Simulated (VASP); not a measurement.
# WSe2 in VASP: single point with PBEsol+D3(BJ)

Aim: the single point of WSe2 with PBEsol+D3(BJ).

Everything below comes from runs of VASP 6.6.1. Logs are shortened: lines on timing, memory, paths and dates and some standing lists are left out, and cuts for length are marked.

## Step 1: The cell of the first run

The cell holds a sheet with vacuum, 3 atoms: a = 3.240 Å, b = 3.240 Å, c = 30.520 Å, α = 90.00°, β = 90.00°, γ = 120.00°.

## Step 2: Single point, PBEsol+D3(BJ)

The input, INCAR:

```
SYSTEM = WSe2
  PREC = Accurate
  ENCUT = 400
  EDIFF = 1E-6
  ISMEAR = 0
  SIGMA = 0.03
  LREAL = .False.
  LASPH = .True.
  NELM = 120
  ALGO = Normal
  ISIF = 2
  LWAVE = .False.
  LCHARG = .False.
  LDIPOL = .True.
  IDIPOL = 3
  DIPOL = 0.5 0.5 0.284
  GGA = PS
  IVDW = 12
  NBANDS = 20
  GGA_COMPAT = .False.
  NELMDL = -8
```

The input, KPOINTS:

```
regular mesh
0
Gamma
  12 12 1
  0 0 0
```

The input, POSCAR:

```
WSe2
1.0
    3.2404365391      0.0000000000      0.0000000000
   -1.6202182695      2.8063003622      0.0000000000
    0.0000000000      0.0000000000     30.5199999966
Se W
2 1
Direct
    0.6666666667      0.3333333333      0.2293367556
    0.6666666667      0.3333333333      0.3394705839
    0.3333333333      0.6666666667      0.2844036698
```

Potentials or basis: VASP PAW PBE potentials, release 64 (Se, W_sv).

Run with:

```console
cat potpaw_PBE.64/Se/POTCAR potpaw_PBE.64/W_sv/POTCAR > POTCAR
mpirun -np 1 vasp_std > vasp.out
```

OUTCAR:

```text
SYSTEM = WSe2
   PREC = Accurate
   ENCUT = 400
   EDIFF = 1E-6
   ISMEAR = 0
   LREAL = .False.
   LASPH = .True.
   NELM = 120
   ISIF = 2
   GGA = PS
   IVDW = 12
   NELMDL = -8
 IVDW          = 12

 ion  position               nearest neighbor table
   1  0.667  0.333  0.229-   3 2.51   3 2.51   3 2.51
   2  0.667  0.333  0.339-   3 2.51   3 2.51   3 2.51
   3  0.333  0.667  0.284-   2 2.51   2 2.51   2 2.51   1 2.51   1 2.51   1 2.51

  LATTYP: Found a hexagonal cell.
 ALAT       =     3.2404365391
 C/A-ratio  =     9.4184840926

  Lattice vectors:

 A1 = (   3.2404365391,   0.0000000000,   0.0000000000)
 A2 = (  -1.6202182695,   2.8063003622,   0.0000000000)
 A3 = (   0.0000000000,   0.0000000000,  30.5199999966)

Analysis of symmetry for initial positions (statically):
=====================================================================
 Subroutine PRICEL returns:
 Original cell was already a primitive cell.

 Routine SETGRP: Setting up the symmetry group for a
 hexagonal supercell.

 Subroutine GETGRP returns: Found 12 space group operations
 (whereof  6 operations were pure point group operations)
 out of a pool of 24 trial point group operations.

The static configuration has the point symmetry C_3v.
 The point group associated with its full space group is D_3h.

Analysis of symmetry for dynamics (positions and initial velocities):
=====================================================================
 Subroutine PRICEL returns:
 Original cell was already a primitive cell.

 Routine SETGRP: Setting up the symmetry group for a
 hexagonal supercell.

 Subroutine GETGRP returns: Found 12 space group operations
 (whereof  6 operations were pure point group operations)
 out of a pool of 24 trial point group operations.

The dynamic configuration has the point symmetry C_3v.
 The point group associated with its full space group is D_3h.

 Subroutine INISYM returns: Found 12 space group operations
 (whereof  6 operations are pure point group operations),
 and found     1 'primitive' translations

----------------------------------------------------------------------------------------

                                     Primitive cell

  volume of cell :     277.5378

  direct lattice vectors                    reciprocal lattice vectors
     3.240436539  0.000000000  0.000000000     0.308600396  0.178170522  0.000000000
    -1.620218270  2.806300362  0.000000000     0.000000000  0.356341044  0.000000000
     0.000000000  0.000000000 30.519999997     0.000000000  0.000000000  0.032765400

  length of vectors
     3.240436539  3.240436539 30.519999997     0.356341044  0.356341044  0.032765400

  position of ions in fractional coordinates (direct lattice)
     0.666666667  0.333333333  0.229336756
     0.666666667  0.333333333  0.339470584
     0.333333333  0.666666667  0.284403670

  ion indices of the primitive-cell ions
   primitive index   ion index
                 1           1
                 2           2
                 3           3

----------------------------------------------------------------------------------------

 KPOINTS: regular mesh

Automatic generation of k-mesh.
 Grid dimensions read from file:
 generate k-points for:   12   12    1

 Generating k-lattice:

  Cartesian coordinates                     Fractional coordinates (reciprocal lattice)
     0.025716700  0.014847543  0.000000000     0.083333333  0.000000000  0.000000000
     0.000000000  0.029695087  0.000000000     0.000000000  0.083333333  0.000000000
     0.000000000  0.000000000  0.032765400     0.000000000  0.000000000  1.000000000

  Length of vectors
     0.029695087  0.029695087  0.032765400

  Shift w.r.t. Gamma in fractional coordinates (k-lattice)
     0.000000000  0.000000000  0.000000000

 Subroutine IBZKPT returns following result:
 ===========================================

 Found     19 irreducible k-points:

 Following reciprocal coordinates:
            Coordinates               Weight
  0.000000  0.000000  0.000000      1.000000
  0.083333  0.000000  0.000000      6.000000
  0.166667  0.000000  0.000000      6.000000
  0.250000  0.000000  0.000000      6.000000
  0.333333  0.000000  0.000000      6.000000
  0.416667  0.000000  0.000000      6.000000
[... 11 lines left out ...]
  0.333333  0.250000  0.000000     12.000000
  0.333333  0.333333  0.000000      2.000000
   k-points           NKPTS =     19   k-points in BZ     NKDIM =     19   number of bands    NBANDS=     20
   number of dos      NEDOS =    301   number of ions     NIONS =      3
   total plane-waves  NPLWV = 115200
   dimension x,y,z NGX =    24 NGY =   24 NGZ =  200
   dimension x,y,z NGXF=    48 NGYF=   48 NGZF=  400
   ions per type =               2   1
   NGX,Y,Z   is equivalent  to a cutoff of  12.31, 12.31, 10.89 a.u.
   NGXF,Y,Z  is equivalent  to a cutoff of  24.63, 24.63, 21.79 a.u.
 SYSTEM =  WSe2
   PREC   = accura    normal or accurate (medium, high low for compatibility)
   ISTART =      0    job   : 0-new  1-cont  2-samecut
   ICHARG =      2    charge: 1-file 2-atom 10-const
   ISPIN  =      1    spin polarized calculation?
   LNONCOLLINEAR =      F non collinear calculations
   LSORBIT =      F    spin-orbit coupling
   LASPH  =      T    aspherical Exc in radial PAW
   ENCUT  =  400.0 eV  29.40 Ry    5.42 a.u.   5.28  5.28 49.77*2*pi/ulx,y,z
   NELM   =    120;   NELMIN=  2; NELMDL= -8     # of ELM steps
   EDIFF  = 0.1E-05   stopping-criterion for ELM
   LREAL  =      F    real-space projection
   EDIFFG = 0.1E-04   stopping-criterion for IOM
   NSW    =      0    number of steps for IOM
   IBRION =     -1    ionic relax: 0-MD 1-quasi-New 2-CG
   NFREE  =      0    steps in history (QN), initial steepest desc. (CG)
   ISIF   =      2    stress and relaxation
   ISYM   =      2    0-nonsym 1-usesym 2-fastsym
   POTIM  = 0.5000    time-step for ionic-motion
   TEBEG  =    0.0;   TEEND  =   0.0 temperature during run
   PSTRESS=    0.0 pullay stress
   NELECT =      26.0000    total number of electrons
   NUPDOWN=      -1.0000    fix difference up-down
   EMIN   =  10.00;   EMAX   =-10.00  energy-range for DOS
   EFERMI =   0.00;   METHOD = LEGACY
   ISMEAR =     0;   SIGMA  =   0.03  broadening in eV -4-tet -1-fermi 0-gaus
   EFERMI_NEDOS =   21; number of points for ismear=-14 and -15
   IALGO  =     38    algorithm
   IMIX   =      4    mixing-type and parameters
     AMIX     =   0.40;   BMIX     =  1.00
     AMIX_MAG =   1.60;   BMIX_MAG =  1.00
  volume/ion in A,a.u.               =      92.51       624.31
  Fermi-wavevector in a.u.,A,eV,Ry     =   0.743519  1.405047  7.521573  0.552820
  Thomas-Fermi vector in A             =   1.838653
   LORBIT       =      0    0 simple, 1 ext, 2 COOP (PROOUT), +10 PAW based schemes
   GGA     = PS    functional components
   LHFCALC =     F    Hartree Fock is set to
   AEXX    =    0.0000 exact exchange contribution
   IVDW    =    12    specifies the selected vdW correction
   LEPSILON=     F    determine dielectric tensor
   LRPA    =     F    only Hartree local field effects (RPA)
 non-spin polarized calculation
 Gauss-broadening in eV      SIGMA  =   0.03
  energy-cutoff  :      400.00
  volume of cell :      277.54
 maximum number of plane-waves:      5075
 NGX is ok and might be reduce to    24

 dipolmoment           0.000000      0.000000     -0.000017 electrons x Angstroem

 number of electron      26.0000003 magnetization

 dipolmoment           0.000000      0.000000      0.000003 electrons x Angstroem

 Free energy of the ion-electron system (eV)
  ---------------------------------------------------
  ext. energy  EPLUGINS =         0.00000000
  ---------------------------------------------------
  free energy    TOTEN  =       -23.22463694 eV

  energy without entropy =      -23.22463694  energy(sigma->0) =      -23.22463694

 E-fermi :  -2.5107     XC(G=0):  -2.6920

 val. band max:       -2.7152770463   @ k =   0.3333   0.3333   0.0000
 cond. band min:      -1.0654880200   @ k =   0.1667   0.1667   0.0000
 fundamental gap:      1.6497890263
 Fermi energy:        -2.5107317741

 k-point     1 :       0.0000    0.0000    0.0000
  band No.  band energies     occupation
      1     -76.6227      2.00000
      2     -40.9117      2.00000
      3     -40.7296      2.00000
      4     -40.7296      2.00000
      5     -17.7165      2.00000
      6     -16.4163      2.00000
[... 12 lines left out ...]
     19       2.0777      0.00000
     20       2.4224      0.00000

 k-point     2 :       0.0833    0.0000    0.0000
  band No.  band energies     occupation
      1     -76.6219      2.00000
      2     -40.9081      2.00000
      3     -40.7485      2.00000
      4     -40.7340      2.00000
      5     -17.6041      2.00000
      6     -16.3590      2.00000
[... 12 lines left out ...]
     19       2.2207      0.00000
     20       2.5812      0.00000

 k-point     3 :       0.1667    0.0000    0.0000
  band No.  band energies     occupation
      1     -76.6195      2.00000
      2     -40.8982      2.00000
      3     -40.7997      2.00000
      4     -40.7460      2.00000
      5     -17.2811      2.00000
      6     -16.1947      2.00000
[... 12 lines left out ...]
     19       2.6260      0.00000
     20       2.9893      0.00000

 k-point     4 :       0.2500    0.0000    0.0000
  band No.  band energies     occupation
      1     -76.6162      2.00000
      2     -40.8846      2.00000
      3     -40.8688      2.00000
      4     -40.7623      2.00000
      5     -16.7928      2.00000
      6     -15.9486      2.00000
[... 314 lines left out ...]
 k-point    18 :       0.3333    0.2500    0.0000
  band No.  band energies     occupation
      1     -76.6085      2.00000
      2     -40.9573      2.00000
      3     -40.8745      2.00000
      4     -40.8525      2.00000
      5     -15.2950      2.00000
      6     -15.2024      2.00000
[... 12 lines left out ...]
     19       4.5143      0.00000
     20       5.7747      0.00000

 k-point    19 :       0.3333    0.3333    0.0000
  band No.  band energies     occupation
      1     -76.6081      2.00000
      2     -40.9355      2.00000
      3     -40.9078      2.00000
      4     -40.8507      2.00000
      5     -15.1947      2.00000
      6     -15.1480      2.00000
[... 12 lines left out ...]
     19       3.9111      0.00000
     20       6.0070      0.00000

------------------------ aborting loop because EDIFF is reached ----------------------------------------

 vacuum level on the upper side and lower side of the slab       (xc-potential included)        -0.009        -0.009

 Edisp (eV)   -0.87573

 E8    (eV) :    -0.6110

  FORCE on cell =-STRESS in cart. coord.  units (eV):
  Direction    XX          YY          ZZ          XY          YZ          ZX
  --------------------------------------------------------------------------------------
  -------------------------------------------------------------------------------------
  Total       0.13025     0.13025     0.19111     0.00000     0.00000     0.00000
  in kB       0.75194     0.75194     1.10326     0.00000     0.00000     0.00000
  external pressure =        0.87 kB  Pullay stress =        0.00 kB

 VOLUME and BASIS-vectors are now :
 -----------------------------------------------------------------------------
  energy-cutoff  :      400.00
  volume of cell :      277.54
      direct lattice vectors                 reciprocal lattice vectors
     3.240436539  0.000000000  0.000000000     0.308600396  0.178170522  0.000000000
    -1.620218270  2.806300362  0.000000000     0.000000000  0.356341044  0.000000000
     0.000000000  0.000000000 30.519999997     0.000000000  0.000000000  0.032765400

 POSITION                                       TOTAL-FORCE (eV/Angst)
 -----------------------------------------------------------------------------------
      1.62022      0.93543      6.99936         0.000000     -0.000000     -0.065519
      1.62022      0.93543     10.36064         0.000000     -0.000000      0.065519
     -0.00000      1.87087      8.68000        -0.000000      0.000000      0.000000
 -----------------------------------------------------------------------------------
    total drift:                                0.000000     -0.000000      0.000180

  FREE ENERGIE OF THE ION-ELECTRON SYSTEM (eV)
  ---------------------------------------------------
  free  energy   TOTEN  =       -24.1003708342 eV

  energy  without entropy=      -24.1003708342  energy(sigma->0) =      -24.10037083

 vacuum level on the upper side and lower side of the slab         2.384         2.384
```

Run time: 1.8 min. Hardware: 1 thread of Intel Xeon (Emerald Rapids), shared host; peak memory 0.36 GiB.

What came out:

* Free energy: -24.1004 eV
* Largest force: 0.066 eV/Å
* Band gap on the k mesh: 1.65 eV (least direct gap 1.81 eV)
* Dispersion energy per atom: -0.292 eV

Forces on the atoms (eV/Å):
```
Se   0.000  0.000 -0.066
Se   0.000  0.000  0.066
W    0.000  0.000  0.000
```

Caveat: the PAW data sets were made with another functional, which shifts forces and pressure a little; spin-orbit coupling is left out, which moves the levels of the heavy elements.
